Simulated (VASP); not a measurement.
# LiPr3N2 (P-3m1) in VASP: notebook, part 2 of 2

VASP 6.6.1.

## (5) Single point, PBE (21.34 Å³/atom)

This run uses another cell than the first one, of 21.34 Å³/atom.

INCAR reads:

```
SYSTEM = LiPr3N2
PREC = Accurate ; ENCUT = 750
EDIFF = 1E-6 ; ISMEAR = 0
SIGMA = 0.1 ; LREAL = .False.
LASPH = .True. ; NELM = 200
ALGO = Normal ; ISIF = 2
LWAVE = .False. ; LCHARG = .False.
GGA = PE ; NBANDS = 32
GGA_COMPAT = .False. ; LMAXMIX = 6
```

KPOINTS reads:

```
regular mesh
0
Gamma
  12 12 4
  0 0 0
```

POSCAR reads:

```
LiPr3N2
1.0
    3.6055345198      0.0000000000      0.0000000000
   -1.8027672599      3.1224844884      0.0000000000
    0.0000000000      0.0000000000     11.3732072419
Li Pr N
1 3 2
Direct
    0.0000000000      0.0000000000      0.0000000000
    0.3333333333      0.6666666667      0.2470249845
    0.6666666667      0.3333333333      0.7529750155
    0.0000000000      0.0000000000      0.5000000000
    0.3333333333      0.6666666667      0.6396158898
    0.6666666667      0.3333333333      0.3603841102
```

Potentials or basis: VASP PAW PBE potentials, release 64 (Li_sv, Pr_3, N), 4f in core.

Started as:

```console
$ cat potpaw_PBE.64/Li_sv/POTCAR potpaw_PBE.64/Pr_3/POTCAR potpaw_PBE.64/N/POTCAR > POTCAR
$ mpirun -np 1 vasp_std > vasp.out
```

OUTCAR:

```text
SYSTEM = LiPr3N2
   PREC = Accurate
   ENCUT = 750
   EDIFF = 1E-6
   ISMEAR = 0
   LREAL = .False.
   LASPH = .True.
   NELM = 200
   ISIF = 2
   GGA = PE

 ion  position               nearest neighbor table
   1  0.000  0.000  0.000-
   2  0.333  0.667  0.247-   6 2.45   6 2.45   6 2.45   4 3.55   4 3.55   4 3.55
   3  0.667  0.333  0.753-   5 2.45   5 2.45   5 2.45   4 3.55   4 3.55   4 3.55
   4  0.000  0.000  0.500-   5 2.62   6 2.62   6 2.62   5 2.62   6 2.62   5 2.62   2 3.55   3 3.55
                             2 3.55   3 3.55   3 3.55   2 3.55
   5  0.333  0.667  0.640-   3 2.45   3 2.45   3 2.45   4 2.62   4 2.62   4 2.62
   6  0.667  0.333  0.360-   2 2.45   2 2.45   2 2.45   4 2.62   4 2.62   4 2.62

  LATTYP: Found a hexagonal cell.
 ALAT       =     3.6055345198
 C/A-ratio  =     3.1543748034

  Lattice vectors:

 A1 = (   3.6055345198,   0.0000000000,   0.0000000000)
 A2 = (  -1.8027672599,   3.1224844884,   0.0000000000)
 A3 = (   0.0000000000,   0.0000000000,  11.3732072419)

Analysis of symmetry for initial positions (statically):
=====================================================================
 Subroutine PRICEL returns:
 Original cell was already a primitive cell.

 Routine SETGRP: Setting up the symmetry group for a
 hexagonal supercell.

 Subroutine GETGRP returns: Found 12 space group operations
 (whereof 12 operations were pure point group operations)
 out of a pool of 24 trial point group operations.

The static configuration has the point symmetry D_3d.

Analysis of symmetry for dynamics (positions and initial velocities):
=====================================================================
 Subroutine PRICEL returns:
 Original cell was already a primitive cell.

 Routine SETGRP: Setting up the symmetry group for a
 hexagonal supercell.

 Subroutine GETGRP returns: Found 12 space group operations
 (whereof 12 operations were pure point group operations)
 out of a pool of 24 trial point group operations.

The dynamic configuration has the point symmetry D_3d.

[... 129 lines left out ...]
  Thomas-Fermi vector in A             =   2.300341
   LORBIT       =      0    0 simple, 1 ext, 2 COOP (PROOUT), +10 PAW based schemes
   GGA     = PE    functional components
   LHFCALC =     F    Hartree Fock is set to
   AEXX    =    0.0000 exact exchange contribution
   IVDW    =     0    specifies the selected vdW correction
   LEPSILON=     F    determine dielectric tensor
   LRPA    =     F    only Hartree local field effects (RPA)
 non-spin polarized calculation
 Gauss-broadening in eV      SIGMA  =   0.10
  energy-cutoff  :      750.00
  volume of cell :      128.04
 maximum number of plane-waves:      6018
   NGX = 17   NGY = 17   NGZ = 51

 number of electron      45.9999999 magnetization

 Free energy of the ion-electron system (eV)
  ---------------------------------------------------
  ext. energy  EPLUGINS =         0.00000000
  ---------------------------------------------------
  free energy    TOTEN  =       -37.58851529 eV

  energy without entropy =      -37.56378336  energy(sigma->0) =      -37.57614932

 E-fermi :   3.9975     XC(G=0):  -9.7925

 val. band max:        3.9969506148   @ k =   0.4167   0.1667   0.0000
 cond. band min:       4.0016607176   @ k =   0.3333   0.2500   0.0000
 fundamental gap:      0.0047101028
 Fermi energy:         3.9975482425

 k-point     1 :       0.0000    0.0000    0.0000
  band No.  band energies     occupation
      1     -42.5759      2.00000
      2     -32.3701      2.00000
      3     -32.3580      2.00000
      4     -31.7233      2.00000
      5     -15.3260      2.00000
      6     -14.7723      2.00000
[... 829 lines left out ...]
     31       7.3287      0.00000
     32       7.6566      0.00000

 [... further k-points ...]

------------------------ aborting loop because EDIFF is reached ----------------------------------------

  FORCE on cell =-STRESS in cart. coord.  units (eV):
  Direction    XX          YY          ZZ          XY          YZ          ZX
  --------------------------------------------------------------------------------------
  -------------------------------------------------------------------------------------
  Total        2.9332364      2.9332364      2.9626628      0.0000000     -0.0000000      0.0000000
  in kB       36.7032692     36.7032692     37.0714786      0.0000000     -0.0000000      0.0000000
  external PRESSURE =      36.8260056 kB  Pullay stress =       0.0000000 kB

 VOLUME and BASIS-vectors are now :
 -----------------------------------------------------------------------------
  energy-cutoff  :      750.00
  volume of cell :      128.04
      direct lattice vectors                 reciprocal lattice vectors
     3.605534520  0.000000000  0.000000000     0.277351387  0.160128898  0.000000000
    -1.802767260  3.122484488  0.000000000     0.000000000  0.320257796  0.000000000
     0.000000000  0.000000000 11.373207242     0.000000000  0.000000000  0.087925945

 POSITION                                       TOTAL-FORCE (eV/Angst)
 -----------------------------------------------------------------------------------
      0.00000      0.00000      0.00000        -0.000000      0.000000     -0.000000
     -0.00000      2.08166      2.80947        -0.000000      0.000000      0.007875
      1.80277      1.04083      8.56374         0.000000     -0.000000     -0.007875
      0.00000      0.00000      5.68660        -0.000000      0.000000     -0.000000
     -0.00000      2.08166      7.27448        -0.000000      0.000000      0.009059
      1.80277      1.04083      4.09872        -0.000000      0.000000     -0.009059
 -----------------------------------------------------------------------------------
    total drift:                               -0.000000      0.000000     -0.000000

  FREE ENERGIE OF THE ION-ELECTRON SYSTEM (eV)
  ---------------------------------------------------
  free  energy   TOTEN  =       -37.5885152907 eV

  energy  without entropy=      -37.5637833561  energy(sigma->0) =      -37.57614932
```

stdout:

```text
POSCAR found type information on POSCAR LiPrN
 POSCAR found :  3 types and       6 ions
 scaLAPACK will be used
 LDA part: xc-table for (Slater+PW92), standard interpolation
 POSCAR, INCAR and KPOINTS ok, starting setup
 FFT: planning ... GRIDC
 FFT: planning ... GRID_SOFT
 FFT: planning ... GRID
 WAVECAR not read
 entering main loop
```

Run time: 4.4 min. Hardware: 1 thread of Intel Xeon 6975P-C (Granite Rapids), shared host; peak memory 0.6 GiB.

What came out:

```
Free energy            : -37.5885 eV
Pressure               : 3.7 GPa
Largest force          : 0.009 eV/Å
Band gap on the k mesh : zero (bands 23 and 24 overlap by 0.33 eV)
```

Forces on the atoms (eV/Å):
```
Li   0.000  0.000  0.000
Pr   0.000  0.000  0.008
Pr   0.000  0.000 -0.008
Pr   0.000  0.000  0.000
N    0.000  0.000  0.009
N    0.000  0.000 -0.009
```

Levels at points of the mesh, in eV from the Fermi level:
```csv
k point,band 19,band 20,band 21,band 22,band 23,band 24,band 25,band 26,band 27,band 28
"(0.00, 0.00, 0.00)",-3.50,-2.81,-2.81,-2.50,-0.43,0.67,1.50,1.50,1.79,1.85
"(0.50, 0.00, 0.00)",-3.25,-2.43,-2.40,-1.41,-0.05,0.10,0.71,0.95,2.13,3.19
"(0.00, 0.00, 0.50)",-3.50,-2.81,-2.81,-2.29,-0.86,1.09,1.51,1.51,1.56,2.21
"(0.50, 0.00, 0.50)",-3.21,-2.43,-2.38,-1.37,-0.07,-0.07,0.68,0.95,2.61,2.83
```

Caveat: the cell stands under pressure; spin-orbit coupling is left out, which moves the levels of the heavy elements; the 4f electrons are frozen in the core, so they carry no moment and show no levels; the run has no spin polarisation. With open d or f shells a metallic result of PBE can be an artefact of self-interaction; +U or a hybrid may open a gap.

## (6) Overview

| cell | gap on the mesh (eV) | pressure (GPa) | largest force (eV/Å) |
| --- | --- | --- | --- |
| a = 3.644, b = 3.644, c = 11.870 Å, angles 90.0, 90.0, 120.0°, 6 atoms, atomic positions A | none | 1.1 | 0.01 |
| a = 3.665, b = 3.665, c = 12.097 Å, angles 90.0, 90.0, 120.0°, 6 atoms, atomic positions B | none | -0.1 | 0.01 |
| a = 3.664, b = 3.664, c = 12.098 Å, angles 90.0, 90.0, 120.0°, 6 atoms, atomic positions B | none | -0.1 | 0.01 |
| a = 3.606, b = 3.606, c = 11.373 Å, angles 90.0, 90.0, 120.0°, 6 atoms, atomic positions C | none | 3.7 | 0.01 |

Alike in all rows: task single point; level PBE; potentials or basis VASP PAW PBE potentials, release 64 (Li_sv, Pr_3, N), 4f in core; no spin polarisation; k mesh 12 × 12 × 4; cutoff (eV) 750; smearing gaussian 0.1 eV.

Caveats: spin-orbit coupling is left out, which moves the levels of the heavy elements; the 4f electrons are frozen in the core, so they carry no moment and show no levels; the run has no spin polarisation; the cell stands under pressure (at least some runs).

Absolute energies hang on the potentials; compare differences alone.
